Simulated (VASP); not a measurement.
Wanted: the native input for a VASP 6.6.1 run.

```yaml
Task: single point
Functional: PBE
Potentials_or_basis: VASP PAW PBE potentials, release 64 (B, As)
Cutoff: 500 eV
k_mesh: 10 × 10 × 10
Occupations: gaussian, width 0.02 eV
Spin: no spin polarisation
Dipole_correction: no
Further_INCAR_settings: ALGO = Normal; EDIFF = 1e-06; NBANDS = 11
```

The structure of BAs lies in POSCAR:

```
BAs
1.0
    0.0000000000      2.4044111615      2.4044111615
    2.4044111615      0.0000000000      2.4044111615
    2.4044111615      2.4044111615      0.0000000000
B As
1 1
Direct
    0.0000000000      0.0000000000      0.0000000000
    0.7500000000      0.7500000000      0.7500000000
```

The input as run:

INCAR

```
ALGO = Normal
EDIFF = 1E-6
ENCUT = 500
GGA = PE
GGA_COMPAT = F
ISIF = 2
ISMEAR = 0
LASPH = T
LCHARG = F
LREAL = F
LWAVE = F
NBANDS = 11
NELM = 120
PREC = Accurate
SIGMA = 0.02
```

KPOINTS

```
k-points
0
Gamma
  10 10 10
```

Potentials or basis: VASP PAW PBE potentials, release 64 (B, As).

Launch:

```console
$ cat potpaw_PBE.64/B/POTCAR potpaw_PBE.64/As/POTCAR > POTCAR
$ mpirun -np 1 vasp_std > vasp.out
```

Results of the run:

The pressure is 0.6 GPa and the band gap on the k mesh is 1.20 eV (least direct gap 3.25 eV).

It took 14 s on 1 thread of Intel Xeon 8481C, on a shared host, peak memory 0.16 GiB.
